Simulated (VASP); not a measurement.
# Zr2O (P-42m) in VASP: single point with r2SCAN

Aim: the single point of Zr2O with r2SCAN.

Program: VASP 6.6.1. These are calculated values, not measurements. Logs are shortened: lines on timing, memory, paths and dates and some standing lists are left out, and cuts for length are marked.

## (1) The cell of the first run

It takes space group P-42m (No. 111, tetragonal). Conventional cell: a = 4.846 Å, b = 4.846 Å, c = 4.846 Å, α = 90.00°, β = 90.00°, γ = 90.00°. Within 2.8 Å of Zr (site symmetry m) lie 2 O at 2.10 Å. O (site symmetry -42m) has 4 Zr at 2.10 Å within 2.8 Å. O (site symmetry -42m) has 4 Zr at 2.10 Å within 2.8 Å.

## (2) Single point, r2SCAN (atoms displaced along a vibrational mode)

POSCAR

```
Zr2O
1.0
    4.8457251933      0.0000000000      0.0000000000
    0.0000000000      4.8457251933      0.0000000000
    0.0000000000      0.0000000000      4.8457251933
Zr O
4 2
Direct
    0.2436813128      0.2436813128      0.7373626256
    0.7563186872      0.2436813128      0.2626373744
    0.2436813128      0.7563186872      0.2626373744
    0.7563186872      0.7563186872      0.7373626256
    0.0000000000      0.0000000000      0.0000000000
    0.5000000000      0.5000000000      0.5000000000
```

INCAR.step1

```
SYSTEM = Zr2O
ALGO     = Normal         ! electronic algorithm
EDIFF    = 1E-4           ! SCF threshold, eV
ENCUT    = 520            ! plane-wave cutoff, eV
GGA      = PE             ! functional
ISMEAR   = 0              ! smearing method
LASPH    = .TRUE.         ! aspherical terms in the spheres
LCHARG   = .FALSE.        ! write CHGCAR
LREAL    = .FALSE.        ! projectors in reciprocal space
LWAVE    = .TRUE.         ! write WAVECAR
NBANDS   = 39             ! bands
NELM     = 60             ! most SCF steps
PREC     = Accurate       ! precision mode
SIGMA    = 0.15           ! smearing width, eV
```

INCAR.step2

```
SYSTEM = Zr2O
ALGO     = Normal         ! electronic algorithm
EDIFF    = 1E-7           ! SCF threshold, eV
ENCUT    = 520            ! plane-wave cutoff, eV
ISIF     = 2              ! what is computed and relaxed
ISMEAR   = 0              ! smearing method
ISTART   = 1            
LASPH    = .TRUE.         ! aspherical terms in the spheres
LCHARG   = .FALSE.        ! write CHGCAR
LMIXTAU  = .TRUE.       
LREAL    = .FALSE.        ! projectors in reciprocal space
LWAVE    = .FALSE.        ! write WAVECAR
METAGGA  = R2SCAN         ! meta-GGA
NBANDS   = 39             ! bands
NELM     = 60             ! most SCF steps
PREC     = Accurate       ! precision mode
SIGMA    = 0.15           ! smearing width, eV
```

KPOINTS

```
k-points
0
G
  10 10 10
  0 0 0
```

Potentials or basis: VASP PAW PBE potentials, release 64 (Zr_sv, O).

On the command line:

```sh
cat potpaw_PBE.64/Zr_sv/POTCAR potpaw_PBE.64/O/POTCAR > POTCAR
cp INCAR.step1 INCAR
mpirun -np 1 vasp_std > vasp.out
cp INCAR.step2 INCAR
mpirun -np 1 vasp_std > vasp.out
```

OUTCAR:

```text
SYSTEM = Zr2O
   EDIFF = 1E-7
   ENCUT = 520
   ISIF = 2
   ISMEAR = 0
   ISTART = 1
   LASPH = .TRUE.
   LREAL = .FALSE.
   METAGGA = R2SCAN
   NELM = 60
   PREC = Accurate

 ion  position               nearest neighbor table
   1  0.244  0.244  0.737-   5 2.10   6 2.10   2 3.30   3 3.30   4 3.34   3 3.39   2 3.39   4 3.43
                             4 3.43   3 3.47   2 3.47   4 3.51   3 3.56   2 3.56
   2  0.756  0.244  0.263-   5 2.10   6 2.10   1 3.30   4 3.30   3 3.34   4 3.39   1 3.39   3 3.43
                             3 3.43   1 3.47   4 3.47   3 3.51   4 3.56   1 3.56
   3  0.244  0.756  0.263-   5 2.10   6 2.10   1 3.30   4 3.30   2 3.34   4 3.39   1 3.39   2 3.43
                             2 3.43   1 3.47   4 3.47   2 3.51   4 3.56   1 3.56
   4  0.756  0.756  0.737-   5 2.10   6 2.10   2 3.30   3 3.30   1 3.34   2 3.39   3 3.39   1 3.43
                             1 3.43   3 3.47   2 3.47   1 3.51   3 3.56   2 3.56
   5  0.000  0.000  0.000-   1 2.10   2 2.10   3 2.10   4 2.10
   6  0.500  0.500  0.500-   1 2.10   2 2.10   3 2.10   4 2.10

  LATTYP: Found a simple cubic cell.
 ALAT       =     4.8457251933

  Lattice vectors:

 A1 = (   4.8457251933,   0.0000000000,   0.0000000000)
 A2 = (   0.0000000000,   4.8457251933,   0.0000000000)
 A3 = (   0.0000000000,   0.0000000000,   4.8457251933)

Analysis of symmetry for initial positions (statically):
=====================================================================
 Subroutine PRICEL returns:
 Original cell was already a primitive cell.

 Routine SETGRP: Setting up the symmetry group for a
 simple cubic supercell.

 Subroutine GETGRP returns: Found  8 space group operations
 (whereof  8 operations were pure point group operations)
 out of a pool of 48 trial point group operations.

The static configuration has the point symmetry D_2d.

Analysis of symmetry for dynamics (positions and initial velocities):
=====================================================================
 Subroutine PRICEL returns:
 Original cell was already a primitive cell.

 Routine SETGRP: Setting up the symmetry group for a
 simple cubic supercell.

 Subroutine GETGRP returns: Found  8 space group operations
 (whereof  8 operations were pure point group operations)
 out of a pool of 48 trial point group operations.

The dynamic configuration has the point symmetry D_2d.

 Subroutine INISYM returns: Found  8 space group operations
 (whereof  8 operations are pure point group operations),
 and found     1 'primitive' translations

----------------------------------------------------------------------------------------

                                     Primitive cell

  volume of cell :     113.7827

  direct lattice vectors                    reciprocal lattice vectors
     4.845725193  0.000000000  0.000000000     0.206367460  0.000000000  0.000000000
     0.000000000  4.845725193  0.000000000     0.000000000  0.206367460  0.000000000
     0.000000000  0.000000000  4.845725193     0.000000000  0.000000000  0.206367460

  length of vectors
     4.845725193  4.845725193  4.845725193     0.206367460  0.206367460  0.206367460

  position of ions in fractional coordinates (direct lattice)
     0.243681313  0.243681313  0.737362626
     0.756318687  0.243681313  0.262637374
     0.243681313  0.756318687  0.262637374
     0.756318687  0.756318687  0.737362626
     0.000000000  0.000000000  0.000000000
     0.500000000  0.500000000  0.500000000

  ion indices of the primitive-cell ions
   primitive index   ion index
                 1           1
                 2           2
                 3           3
                 4           4
                 5           5
                 6           6

----------------------------------------------------------------------------------------

 KPOINTS: k-points

Automatic generation of k-mesh.
 Grid dimensions read from file:
 generate k-points for:   10   10   10

 Generating k-lattice:

  Cartesian coordinates                     Fractional coordinates (reciprocal lattice)
     0.020636746  0.000000000  0.000000000     0.100000000  0.000000000  0.000000000
     0.000000000  0.020636746  0.000000000     0.000000000  0.100000000  0.000000000
     0.000000000  0.000000000  0.020636746     0.000000000  0.000000000  0.100000000

  Length of vectors
     0.020636746  0.020636746  0.020636746

  Shift w.r.t. Gamma in fractional coordinates (k-lattice)
     0.000000000  0.000000000  0.000000000

 Subroutine IBZKPT returns following result:
 ===========================================

 Found    126 irreducible k-points:

 Following reciprocal coordinates:
            Coordinates               Weight
  0.000000  0.000000  0.000000      1.000000
  0.100000  0.000000  0.000000      4.000000
  0.000000  0.000000  0.100000      2.000000
  0.200000  0.000000  0.000000      4.000000
  0.000000  0.000000  0.200000      2.000000
  0.300000  0.000000  0.000000      4.000000
[... 16 lines left out ...]
  0.500000  0.100000  0.000000      4.000000
  0.000000  0.500000  0.100000      4.000000
 [... further k-points ...]
   k-points           NKPTS =    126   k-points in BZ     NKDIM =    126   number of bands    NBANDS=     39
   number of dos      NEDOS =    301   number of ions     NIONS =      6
   total plane-waves  NPLWV =  46656
   dimension x,y,z NGX =    36 NGY =   36 NGZ =   36
   dimension x,y,z NGXF=    72 NGYF=   72 NGZF=   72
   ions per type =               4   2
   NGX,Y,Z   is equivalent  to a cutoff of  12.35, 12.35, 12.35 a.u.
   NGXF,Y,Z  is equivalent  to a cutoff of  24.70, 24.70, 24.70 a.u.
 SYSTEM =  Zr2O
   PREC   = accura    normal or accurate (medium, high low for compatibility)
   ISTART =      1    job   : 0-new  1-cont  2-samecut
   ICHARG =      0    charge: 1-file 2-atom 10-const
   ISPIN  =      1    spin polarized calculation?
   LNONCOLLINEAR =      F non collinear calculations
   LSORBIT =      F    spin-orbit coupling
   LASPH  =      T    aspherical Exc in radial PAW
   ENCUT  =  520.0 eV  38.22 Ry    6.18 a.u.   9.01  9.01  9.01*2*pi/ulx,y,z
   NELM   =     60;   NELMIN=  2; NELMDL=  0     # of ELM steps
   EDIFF  = 0.1E-06   stopping-criterion for ELM
   LREAL  =      F    real-space projection
   EDIFFG = 0.1E-05   stopping-criterion for IOM
   NSW    =      0    number of steps for IOM
   IBRION =     -1    ionic relax: 0-MD 1-quasi-New 2-CG
   NFREE  =      0    steps in history (QN), initial steepest desc. (CG)
   ISIF   =      2    stress and relaxation
   ISYM   =      2    0-nonsym 1-usesym 2-fastsym
   POTIM  = 0.5000    time-step for ionic-motion
   TEBEG  =    0.0;   TEEND  =   0.0 temperature during run
   PSTRESS=    0.0 pullay stress
   NELECT =      60.0000    total number of electrons
   NUPDOWN=      -1.0000    fix difference up-down
   EMIN   =  10.00;   EMAX   =-10.00  energy-range for DOS
   EFERMI =   0.00;   METHOD = LEGACY
   ISMEAR =     0;   SIGMA  =   0.15  broadening in eV -4-tet -1-fermi 0-gaus
   EFERMI_NEDOS =   21; number of points for ismear=-14 and -15
   IALGO  =     38    algorithm
   IMIX   =      4    mixing-type and parameters
     AMIX     =   0.40;   BMIX     =  1.00
     AMIX_MAG =   1.60;   BMIX_MAG =  1.00
  volume/ion in A,a.u.               =      18.96       127.97
  Fermi-wavevector in a.u.,A,eV,Ry     =   1.322614  2.499378 23.800779  1.749308
  Thomas-Fermi vector in A             =   2.452282
   LORBIT       =      0    0 simple, 1 ext, 2 COOP (PROOUT), +10 PAW based schemes
   METAGGA = R2SCAN    functional components
   LHFCALC =     F    Hartree Fock is set to
   AEXX    =    0.0000 exact exchange contribution
   IVDW    =     0    specifies the selected vdW correction
   LEPSILON=     F    determine dielectric tensor
   LRPA    =     F    only Hartree local field effects (RPA)
 non-spin polarized calculation
 Gauss-broadening in eV      SIGMA  =   0.15
  energy-cutoff  :      520.00
  volume of cell :      113.78
 maximum number of plane-waves:      3112
   NGX = 19   NGY = 19   NGZ = 19

 number of electron      59.9999986 magnetization

 Free energy of the ion-electron system (eV)
  ---------------------------------------------------
  ext. energy  EPLUGINS =         0.00000000
  ---------------------------------------------------
  free energy    TOTEN  =      -113.47970359 eV

  energy without entropy =     -113.38034153  energy(sigma->0) =     -113.43002256

 E-fermi :   8.1981     XC(G=0): -11.5812

 val. band max:        8.1958819361   @ k =   0.3000   0.3000   0.1000
 cond. band min:       8.1995446016   @ k =   0.5000   0.3000   0.3000
 fundamental gap:      0.0036626655
 Fermi energy:         8.1981278086

 k-point     1 :       0.0000    0.0000    0.0000
  band No.  band energies     occupation
      1     -42.7936      2.00000
      2     -42.6874      2.00000
      3     -42.6874      2.00000
      4     -42.6858      2.00000
      5     -21.3998      2.00000
      6     -20.2784      2.00000
[... 31 lines left out ...]
     38      12.3196      0.00000
     39      12.3249      0.00000

 k-point     2 :       0.1000    0.0000    0.0000
  band No.  band energies     occupation
      1     -42.7911      2.00000
      2     -42.6900      2.00000
      3     -42.6874      2.00000
      4     -42.6859      2.00000
      5     -21.3760      2.00000
      6     -20.2773      2.00000
[... 31 lines left out ...]
     38      12.1264      0.00000
     39      12.2430      0.00000

 k-point     3 :       0.0000    0.0000    0.1000
  band No.  band energies     occupation
      1     -42.7912      2.00000
      2     -42.6883      2.00000
      3     -42.6874      2.00000
      4     -42.6874      2.00000
      5     -21.3763      2.00000
      6     -20.2887      2.00000
[... 31 lines left out ...]
     38      12.2024      0.00000
     39      12.2030      0.00000

 k-point     4 :       0.2000    0.0000    0.0000
  band No.  band energies     occupation
      1     -42.7838      2.00000
      2     -42.6974      2.00000
      3     -42.6872      2.00000
      4     -42.6859      2.00000
      5     -21.3061      2.00000
      6     -20.3705      2.00000
[... 31 lines left out ...]
     38      11.5658      0.00000
     39      11.8925      0.00000
[... 754 lines left out ...]
     38      11.0526      0.00000
     39      11.4352      0.00000

 k-point    23 :       0.5000    0.1000    0.0000
  band No.  band energies     occupation
      1     -42.7466      2.00000
      2     -42.7322      2.00000
      3     -42.6878      2.00000
      4     -42.6877      2.00000
      5     -20.8842      2.00000
      6     -20.8669      2.00000
[... 31 lines left out ...]
     38      11.1702      0.00000
     39      11.6566      0.00000

 k-point    24 :       0.0000    0.5000    0.1000
  band No.  band energies     occupation
      1     -42.7466      2.00000
      2     -42.7324      2.00000
      3     -42.6881      2.00000
      4     -42.6872      2.00000
      5     -20.8881      2.00000
      6     -20.8619      2.00000
[... 31 lines left out ...]
     38      11.2832      0.00000
     39      11.5448      0.00000

 [... further k-points ...]
[... 5 lines left out ...]
  --------------------------------------------------------------------------------------
  -------------------------------------------------------------------------------------
  Total        0.3073991      0.3073991      0.0829510      0.0000000      0.0000000     -0.0000000
  in kB        4.3284935      4.3284935      1.1680357      0.0000000      0.0000000     -0.0000000
  external PRESSURE =       3.2750075 kB  Pullay stress =       0.0000000 kB

 VOLUME and BASIS-vectors are now :
 -----------------------------------------------------------------------------
  energy-cutoff  :      520.00
  volume of cell :      113.78
      direct lattice vectors                 reciprocal lattice vectors
     4.845725193  0.000000000  0.000000000     0.206367460  0.000000000  0.000000000
     0.000000000  4.845725193  0.000000000     0.000000000  0.206367460  0.000000000
     0.000000000  0.000000000  4.845725193     0.000000000  0.000000000  0.206367460

 POSITION                                       TOTAL-FORCE (eV/Angst)
 -----------------------------------------------------------------------------------
      1.18081      1.18081      3.57306         0.028915      0.028915      0.062565
      3.66491      1.18081      1.27267        -0.028915      0.028915     -0.062565
      1.18081      3.66491      1.27267         0.028915     -0.028915     -0.062565
      3.66491      3.66491      3.57306        -0.028915     -0.028915      0.062565
      0.00000      0.00000      0.00000        -0.000000     -0.000000      0.000000
      2.42286      2.42286      2.42286        -0.000000     -0.000000      0.000000
 -----------------------------------------------------------------------------------
    total drift:                                0.000000      0.000000     -0.000000

  FREE ENERGIE OF THE ION-ELECTRON SYSTEM (eV)
  ---------------------------------------------------
  free  energy   TOTEN  =      -113.4797035876 eV

  energy  without entropy=     -113.3803415336  energy(sigma->0) =     -113.43002256
```

It took 37 min on 1 thread of Oxide Virtual Turin-like, shared host; peak memory 0.48 GiB.

Results:

```
Free energy            : -113.4797 eV
Pressure               : 0.3 GPa
Largest force          : 0.075 eV/Å
Band gap on the k mesh : zero (bands 30 and 31 overlap by 0.86 eV)
```

Forces in eV/Å, atoms in the order of the input:
```
Zr   0.029  0.029  0.063
Zr  -0.029  0.029 -0.063
Zr   0.029 -0.029 -0.063
Zr  -0.029 -0.029  0.063
O    0.000  0.000  0.000
O    0.000  0.000  0.000
```

Stress tensor (GPa, compression positive):
```
0.43 0.00 0.00
0.00 0.43 0.00
0.00 0.00 0.12
```

Caveat: the cell differs from its parent crystal (atoms displaced along a vibrational mode); the PAW data sets were made with another functional, which shifts forces and pressure a little.
